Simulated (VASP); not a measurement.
# Ta (P6_3/mmc) in VASP: further runs

The runs below take Ta through single point, with PBEsol.

Program: VASP 6.6.1. These are calculated values, not measurements. Logs are shortened: lines on timing, memory, paths and dates and some standing lists are left out, and cuts for length are marked.

## (1) The cell of the first run

It takes space group P6_3/mmc (No. 194, hexagonal). The conventional cell has a = 2.842 Å, b = 2.842 Å, c = 5.136 Å, α = 90.00°, β = 90.00°, γ = 120.00°. Ta (site symmetry -6m2) has 12 Ta at 2.84 to 3.05 Å within 3.7 Å.

This isn't the form of Ta at room conditions, which is bcc.

## (2) Single point, PBEsol

File INCAR:

```
SYSTEM = Ta
  PREC = Accurate
  ENCUT = 500
  EDIFF = 1E-6
  ISMEAR = 1
  SIGMA = 0.1
  LREAL = .False.
  LASPH = .True.
  NELM = 120
  ALGO = Normal
  ISIF = 2
  LWAVE = .False.
  LCHARG = .True.
  GGA = PS
  LELF = .True.
  LVHAR = .True.
  NBANDS = 18
  GGA_COMPAT = .False.
```

File KPOINTS:

```
Automatic mesh
0
Gamma
  9 9 5
  0 0 0
```

File POSCAR:

```
Ta
1.0
    2.8416575689      0.0000000028      0.0000000000
   -1.4208287869      2.4609476421      0.0000000000
    0.0000000000      0.0000000000      5.1362647132
Ta
2
Direct
    0.6666666667      0.3333333333      0.7500000000
    0.3333333333      0.6666666667      0.2500000000
```

Potentials or basis: VASP PAW PBE potentials, release 64 (Ta_pv).

Launch:

```sh
> cat potpaw_PBE.64/Ta_pv/POTCAR > POTCAR
> mpirun -np 1 vasp_std > vasp.out
```

OUTCAR:

```text
SYSTEM = Ta
   PREC = Accurate
   ENCUT = 500
   EDIFF = 1E-6
   ISMEAR = 1
   LREAL = .False.
   LASPH = .True.
   NELM = 120
   ISIF = 2
   GGA = PS

 ion  position               nearest neighbor table
   1  0.667  0.333  0.750-   2 3.05   2 3.05   2 3.05   2 3.05   2 3.05   2 3.05
   2  0.333  0.667  0.250-   1 3.05   1 3.05   1 3.05   1 3.05   1 3.05   1 3.05

  LATTYP: Found a hexagonal cell.
 ALAT       =     2.8416575689
 C/A-ratio  =     1.8074889703

  Lattice vectors:

 A1 = (   2.8416575689,   0.0000000028,   0.0000000000)
 A2 = (  -1.4208287869,   2.4609476421,   0.0000000000)
 A3 = (   0.0000000000,   0.0000000000,   5.1362647132)

Analysis of symmetry for initial positions (statically):
=====================================================================
 Subroutine PRICEL returns:
 Original cell was already a primitive cell.

 Routine SETGRP: Setting up the symmetry group for a
 hexagonal supercell.

 Subroutine GETGRP returns: Found 24 space group operations
 (whereof 12 operations were pure point group operations)
 out of a pool of 24 trial point group operations.

The static configuration has the point symmetry D_3d.
 The point group associated with its full space group is D_6h.

Analysis of symmetry for dynamics (positions and initial velocities):
=====================================================================
 Subroutine PRICEL returns:
 Original cell was already a primitive cell.

 Routine SETGRP: Setting up the symmetry group for a
 hexagonal supercell.

 Subroutine GETGRP returns: Found 24 space group operations
 (whereof 12 operations were pure point group operations)
 out of a pool of 24 trial point group operations.

The dynamic configuration has the point symmetry D_3d.
 The point group associated with its full space group is D_6h.

 Subroutine INISYM returns: Found 24 space group operations
 (whereof 12 operations are pure point group operations),
 and found     1 'primitive' translations

----------------------------------------------------------------------------------------

                                     Primitive cell

  volume of cell :      35.9188

  direct lattice vectors                    reciprocal lattice vectors
     2.841657569  0.000000003  0.000000000     0.351907285  0.203173766  0.000000000
    -1.420828787  2.460947642  0.000000000    -0.000000000  0.406347531  0.000000000
     0.000000000  0.000000000  5.136264713     0.000000000  0.000000000  0.194694015

  length of vectors
     2.841657569  2.841657569  5.136264713     0.406347531  0.406347531  0.194694015

  position of ions in fractional coordinates (direct lattice)
[... 76 lines left out ...]
   LASPH  =      T    aspherical Exc in radial PAW
   ENCUT  =  500.0 eV  36.75 Ry    6.06 a.u.   5.18  5.18  9.36*2*pi/ulx,y,z
   NELM   =    120;   NELMIN=  2; NELMDL= -5     # of ELM steps
   EDIFF  = 0.1E-05   stopping-criterion for ELM
   LREAL  =      F    real-space projection
   EDIFFG = 0.1E-04   stopping-criterion for IOM
   NSW    =      0    number of steps for IOM
   IBRION =     -1    ionic relax: 0-MD 1-quasi-New 2-CG
   NFREE  =      0    steps in history (QN), initial steepest desc. (CG)
   ISIF   =      2    stress and relaxation
   ISYM   =      2    0-nonsym 1-usesym 2-fastsym
   POTIM  = 0.5000    time-step for ionic-motion
   TEBEG  =    0.0;   TEEND  =   0.0 temperature during run
   PSTRESS=    0.0 pullay stress
   NELECT =      22.0000    total number of electrons
   NUPDOWN=      -1.0000    fix difference up-down
   EMIN   =  10.00;   EMAX   =-10.00  energy-range for DOS
   EFERMI =   0.00;   METHOD = LEGACY
   ISMEAR =     1;   SIGMA  =   0.10  broadening in eV -4-tet -1-fermi 0-gaus
   EFERMI_NEDOS =   21; number of points for ismear=-14 and -15
   IALGO  =     38    algorithm
   IMIX   =      4    mixing-type and parameters
     AMIX     =   0.40;   BMIX     =  1.00
     AMIX_MAG =   1.60;   BMIX_MAG =  1.00
  volume/ion in A,a.u.               =      17.96       121.20
  Fermi-wavevector in a.u.,A,eV,Ry     =   1.390300  2.627286 26.299169  1.932934
  Thomas-Fermi vector in A             =   2.514248
   LORBIT       =      0    0 simple, 1 ext, 2 COOP (PROOUT), +10 PAW based schemes
   GGA     = PS    functional components
   LHFCALC =     F    Hartree Fock is set to
   AEXX    =    0.0000 exact exchange contribution
   IVDW    =     0    specifies the selected vdW correction
   LEPSILON=     F    determine dielectric tensor
   LRPA    =     F    only Hartree local field effects (RPA)
 non-spin polarized calculation
 Methfessel and Paxton  Order N= 1 SIGMA  =   0.10
  energy-cutoff  :      500.00
  volume of cell :       35.92
 maximum number of plane-waves:       919
 NGX is ok and might be reduce to    24

 number of electron      22.0000003 magnetization

 Free energy of the ion-electron system (eV)
  ---------------------------------------------------
  ext. energy  EPLUGINS =         0.00000000
  ---------------------------------------------------
  free energy    TOTEN  =       -24.49910997 eV

  energy without entropy =      -24.50163140  energy(sigma->0) =      -24.49995045

 E-fermi :   5.7933     XC(G=0): -12.7283

 val. band max:        5.7653772680   @ k =   0.3333   0.0000   0.0000
 cond. band min:       5.8064501681   @ k =   0.3333   0.0000   0.2000
 fundamental gap:      0.0410729001
 Fermi energy:         5.7933313949

 k-point     1 :       0.0000    0.0000    0.0000
  band No.  band energies     occupation
      1     -28.7163      2.00000
      2     -27.7971      2.00000
      3     -27.6159      2.00000
      4     -27.6159      2.00000
      5     -27.5285      2.00000
      6     -27.5285      2.00000
[... 481 lines left out ...]
      5     -28.0046      2.00000
      6     -28.0046      2.00000
[... 10 lines left out ...]
     17      13.7419      0.00000
     18      13.7419      0.00000

 [... further k-points ...]
[... 5 lines left out ...]
  --------------------------------------------------------------------------------------
  -------------------------------------------------------------------------------------
  Total        0.5221134      0.5221134      0.4624150     -0.0000000      0.0000000     -0.0000000
  in kB       23.2891630     23.2891630     20.6262822     -0.0000000      0.0000000     -0.0000000
  external PRESSURE =      22.4015361 kB  Pullay stress =       0.0000000 kB

 VOLUME and BASIS-vectors are now :
 -----------------------------------------------------------------------------
  energy-cutoff  :      500.00
  volume of cell :       35.92
      direct lattice vectors                 reciprocal lattice vectors
     2.841657569  0.000000003  0.000000000     0.351907285  0.203173766  0.000000000
    -1.420828787  2.460947642  0.000000000    -0.000000000  0.406347531  0.000000000
     0.000000000  0.000000000  5.136264713     0.000000000  0.000000000  0.194694015

 POSITION                                       TOTAL-FORCE (eV/Angst)
 -----------------------------------------------------------------------------------
      1.42083      0.82032      3.85220        -0.000000      0.000000      0.000000
     -0.00000      1.64063      1.28407         0.000000     -0.000000      0.000000
 -----------------------------------------------------------------------------------
    total drift:                               -0.000000      0.000000     -0.000000

  FREE ENERGIE OF THE ION-ELECTRON SYSTEM (eV)
  ---------------------------------------------------
  free  energy   TOTEN  =       -24.4991099750 eV

  energy  without entropy=      -24.5016314007  energy(sigma->0) =      -24.49995045
```

OSZICAR:

```text
N       E                     dE             d eps       ncg     rms          rms(c)
DAV:   1     0.168562639827E+03    0.16856E+03   -0.12590E+04  1304   0.124E+03
DAV:   2    -0.211717308004E+02   -0.18973E+03   -0.18659E+03  1566   0.354E+02
DAV:   3    -0.254292731007E+02   -0.42575E+01   -0.41928E+01  1584   0.500E+01
DAV:   4    -0.254567234448E+02   -0.27450E-01   -0.27379E-01  1468   0.432E+00
DAV:   5    -0.254569155925E+02   -0.19215E-03   -0.19213E-03  1442   0.348E-01    0.196E+01
DAV:   6    -0.247387014871E+02    0.71821E+00   -0.72535E-01  1422   0.742E+00    0.963E+00
DAV:   7    -0.245029129746E+02    0.23579E+00   -0.64352E-01  1458   0.662E+00    0.467E-01
DAV:   8    -0.244991403165E+02    0.37727E-02   -0.89754E-03  1434   0.864E-01    0.130E-01
DAV:   9    -0.244991172501E+02    0.23066E-04   -0.18861E-04  1564   0.106E-01    0.564E-02
DAV:  10    -0.244991112489E+02    0.60011E-05   -0.21983E-05  1534   0.316E-02    0.467E-03
DAV:  11    -0.244991102026E+02    0.10463E-05   -0.22979E-06  1078   0.105E-02    0.395E-03
DAV:  12    -0.244991099750E+02    0.22762E-06   -0.10842E-07   668   0.298E-03
   1 F= -.24499110E+02 E0= -.24499950E+02  d E =0.252143E-02
```

It took 18 s on 1 thread of Intel Xeon (Emerald Rapids), shared host; peak memory 0.17 GiB.

Results:

* Free energy: -24.4991 eV
* Pressure: 2.2 GPa
* Band gap on the k mesh: zero (bands 11 and 12 overlap by 1.67 eV)

Levels at points of the mesh, in eV from the Fermi level:
| k point | band 8 | band 9 | band 10 | band 11 | band 12 | band 13 | band 14 | band 15 |
| --- | --- | --- | --- | --- | --- | --- | --- | --- |
| (0.00, 0.00, 0.00) | -5.13 | -0.80 | -0.11 | 0.60 | 0.60 | 1.16 | 1.16 | 3.21 |

Caveat: the PAW data sets were made with another functional, which shifts forces and pressure a little; spin-orbit coupling is left out, which moves the levels of the heavy elements.

## (3) Single point, PBEsol

This run uses another cell than the first one, of 18.32 Å³/atom.

File INCAR:

```
PREC = Accurate ; ENCUT = 500
EDIFF = 1E-6 ; ISMEAR = 1
SIGMA = 0.1 ; LREAL = False
LASPH = True ; NELM = 120
ALGO = Normal ; ISIF = 2
LWAVE = False ; LCHARG = False
GGA = PS ; NBANDS = 18
GGA_COMPAT = False
```

File KPOINTS:

```
Automatic mesh
0
Gamma
  9 9 5
```

File POSCAR:

```
Ta
1.0
    2.8606658769      0.0000000028      0.0000000000
   -1.4303329409      2.4774093197      0.0000000000
    0.0000000000      0.0000000000      5.1706220204
Ta
2
Direct
    0.6666666667      0.3333333333      0.7500000000
    0.3333333333      0.6666666667      0.2500000000
```

Potentials or basis: VASP PAW PBE potentials, release 64 (Ta_pv).

Launch:

```sh
> cat potpaw_PBE.64/Ta_pv/POTCAR > POTCAR
> mpirun -np 1 vasp_std > vasp.out
```

OUTCAR:

```text
PREC = Accurate
   ENCUT = 500
   EDIFF = 1E-6
   ISMEAR = 1
   LREAL = False
   LASPH = True
   NELM = 120
   ISIF = 2
   GGA = PS

 ion  position               nearest neighbor table
   1  0.667  0.333  0.750-   2 3.07   2 3.07   2 3.07   2 3.07   2 3.07   2 3.07
   2  0.333  0.667  0.250-   1 3.07   1 3.07   1 3.07   1 3.07   1 3.07   1 3.07

  LATTYP: Found a hexagonal cell.
 ALAT       =     2.8606658769
 C/A-ratio  =     1.8074889704

  Lattice vectors:

 A1 = (   2.8606658769,   0.0000000028,   0.0000000000)
 A2 = (  -1.4303329409,   2.4774093197,   0.0000000000)
 A3 = (   0.0000000000,   0.0000000000,   5.1706220204)

Analysis of symmetry for initial positions (statically):
=====================================================================
 Subroutine PRICEL returns:
 Original cell was already a primitive cell.

 Routine SETGRP: Setting up the symmetry group for a
 hexagonal supercell.

 Subroutine GETGRP returns: Found 24 space group operations
 (whereof 12 operations were pure point group operations)
 out of a pool of 24 trial point group operations.

The static configuration has the point symmetry D_3d.
 The point group associated with its full space group is D_6h.

Analysis of symmetry for dynamics (positions and initial velocities):
=====================================================================
 Subroutine PRICEL returns:
 Original cell was already a primitive cell.

 Routine SETGRP: Setting up the symmetry group for a
 hexagonal supercell.

 Subroutine GETGRP returns: Found 24 space group operations
 (whereof 12 operations were pure point group operations)
 out of a pool of 24 trial point group operations.

The dynamic configuration has the point symmetry D_3d.
 The point group associated with its full space group is D_6h.

 Subroutine INISYM returns: Found 24 space group operations
[... 106 lines left out ...]
   TEBEG  =    0.0;   TEEND  =   0.0 temperature during run
   PSTRESS=    0.0 pullay stress
   NELECT =      22.0000    total number of electrons
   NUPDOWN=      -1.0000    fix difference up-down
   EMIN   =  10.00;   EMAX   =-10.00  energy-range for DOS
   EFERMI =   0.00;   METHOD = LEGACY
   ISMEAR =     1;   SIGMA  =   0.10  broadening in eV -4-tet -1-fermi 0-gaus
   EFERMI_NEDOS =   21; number of points for ismear=-14 and -15
   IALGO  =     38    algorithm
   IMIX   =      4    mixing-type and parameters
     AMIX     =   0.40;   BMIX     =  1.00
     AMIX_MAG =   1.60;   BMIX_MAG =  1.00
  volume/ion in A,a.u.               =      18.32       123.64
  Fermi-wavevector in a.u.,A,eV,Ry     =   1.381062  2.609829 25.950829  1.907332
  Thomas-Fermi vector in A             =   2.505881
   LORBIT       =      0    0 simple, 1 ext, 2 COOP (PROOUT), +10 PAW based schemes
   GGA     = PS    functional components
   LHFCALC =     F    Hartree Fock is set to
   AEXX    =    0.0000 exact exchange contribution
   IVDW    =     0    specifies the selected vdW correction
   LEPSILON=     F    determine dielectric tensor
   LRPA    =     F    only Hartree local field effects (RPA)
 non-spin polarized calculation
 Methfessel and Paxton  Order N= 1 SIGMA  =   0.10
  energy-cutoff  :      500.00
  volume of cell :       36.64
 maximum number of plane-waves:       941
 NGX is ok and might be reduce to    24

 number of electron      22.0000002 magnetization

 Free energy of the ion-electron system (eV)
  ---------------------------------------------------
  ext. energy  EPLUGINS =         0.00000000
  ---------------------------------------------------
  free energy    TOTEN  =       -24.50006265 eV

  energy without entropy =      -24.50260399  energy(sigma->0) =      -24.50090976

 E-fermi :   5.6262     XC(G=0): -12.6258

 val. band max:        5.6190961175   @ k =   0.3333   0.0000   0.2000
 cond. band min:       5.6588128364   @ k =   0.1111   0.1111   0.0000
 fundamental gap:      0.0397167189
 Fermi energy:         5.6262010419

 k-point     1 :       0.0000    0.0000    0.0000
  band No.  band energies     occupation
      1     -28.8836      2.00000
      2     -28.0264      2.00000
      3     -27.8523      2.00000
      4     -27.8523      2.00000
      5     -27.7704      2.00000
      6     -27.7704      2.00000
[... 481 lines left out ...]
      5     -28.2199      2.00000
      6     -28.2199      2.00000
[... 10 lines left out ...]
     17      13.3861      0.00000
     18      13.3861      0.00000

 [... further k-points ...]
[... 5 lines left out ...]
  --------------------------------------------------------------------------------------
  -------------------------------------------------------------------------------------
  Total       -0.4438493     -0.4438493     -0.4077314      0.0000000      0.0000000      0.0000000
  in kB      -19.4061068    -19.4061068    -17.8269487      0.0000000      0.0000000      0.0000000
  external PRESSURE =     -18.8797208 kB  Pullay stress =       0.0000000 kB

 VOLUME and BASIS-vectors are now :
 -----------------------------------------------------------------------------
  energy-cutoff  :      500.00
  volume of cell :       36.64
      direct lattice vectors                 reciprocal lattice vectors
     2.860665877  0.000000003  0.000000000     0.349568961  0.201823734  0.000000000
    -1.430332941  2.477409320  0.000000000    -0.000000000  0.403647468  0.000000000
     0.000000000  0.000000000  5.170622020     0.000000000  0.000000000  0.193400329

 POSITION                                       TOTAL-FORCE (eV/Angst)
 -----------------------------------------------------------------------------------
      1.43033      0.82580      3.87797         0.000000     -0.000000      0.000000
     -0.00000      1.65161      1.29266        -0.000000      0.000000      0.000000
 -----------------------------------------------------------------------------------
    total drift:                               -0.000000      0.000000     -0.000000

  FREE ENERGIE OF THE ION-ELECTRON SYSTEM (eV)
  ---------------------------------------------------
  free  energy   TOTEN  =       -24.5000626511 eV

  energy  without entropy=      -24.5026039897  energy(sigma->0) =      -24.50090976
```

OSZICAR:

```text
N       E                     dE             d eps       ncg     rms          rms(c)
DAV:   1     0.165615541536E+03    0.16562E+03   -0.12485E+04  1304   0.123E+03
DAV:   2    -0.213181013806E+02   -0.18693E+03   -0.18399E+03  1612   0.351E+02
DAV:   3    -0.254539867406E+02   -0.41359E+01   -0.40196E+01  1518   0.491E+01
DAV:   4    -0.254852287253E+02   -0.31242E-01   -0.31216E-01  1478   0.441E+00
DAV:   5    -0.254854667698E+02   -0.23804E-03   -0.23803E-03  1456   0.362E-01    0.189E+01
DAV:   6    -0.247429317366E+02    0.74254E+00   -0.76869E-01  1418   0.757E+00    0.921E+00
DAV:   7    -0.245039287129E+02    0.23900E+00   -0.66505E-01  1460   0.665E+00    0.474E-01
DAV:   8    -0.245000987043E+02    0.38300E-02   -0.88168E-03  1432   0.850E-01    0.130E-01
DAV:   9    -0.245000701938E+02    0.28510E-04   -0.19941E-04  1540   0.108E-01    0.553E-02
DAV:  10    -0.245000635676E+02    0.66262E-05   -0.21951E-05  1556   0.309E-02    0.483E-03
DAV:  11    -0.245000626511E+02    0.91642E-06   -0.23936E-06  1110   0.106E-02
   1 F= -.24500063E+02 E0= -.24500910E+02  d E =0.254134E-02
```

stdout:

```text
POSCAR found type information on POSCAR Ta
 POSCAR found :  1 types and       2 ions
 scaLAPACK will be used
 -----------------------------------------------------------------------------
|                                                                             |
|                                                                             |
|     You enforced a specific xc type in the INCAR file but a different       |
|     I HOPE YOU KNOW WHAT YOU ARE DOING!                                     |
|                                                                             |
 -----------------------------------------------------------------------------

 LDA part: xc-table for (Slater+PW92), standard interpolation
 POSCAR, INCAR and KPOINTS ok, starting setup
 FFT: planning ... GRIDC
 FFT: planning ... GRID_SOFT
 FFT: planning ... GRID
 WAVECAR not read
 entering main loop
```

It took 18 s on 1 thread of Intel Xeon (Emerald Rapids), shared host; peak memory 0.16 GiB.

What came out:

| Property | Result |
| --- | --- |
| Free energy | -24.5001 eV |
| Pressure | -1.9 GPa |
| Band gap on the k mesh | zero (bands 11 and 12 overlap by 1.59 eV) |

Levels at points of the mesh, in eV from the Fermi level:
```tsv
k point	band 8	band 9	band 10	band 11	band 12	band 13	band 14	band 15
(0.00, 0.00, 0.00)	-5.05	-0.76	-0.16	0.60	0.60	1.15	1.15	3.15
```

Caveat: the PAW data sets were made with another functional, which shifts forces and pressure a little; spin-orbit coupling is left out, which moves the levels of the heavy elements.

The gap in the log of VASP goes by the Fermi energy; the results here count the filled bands.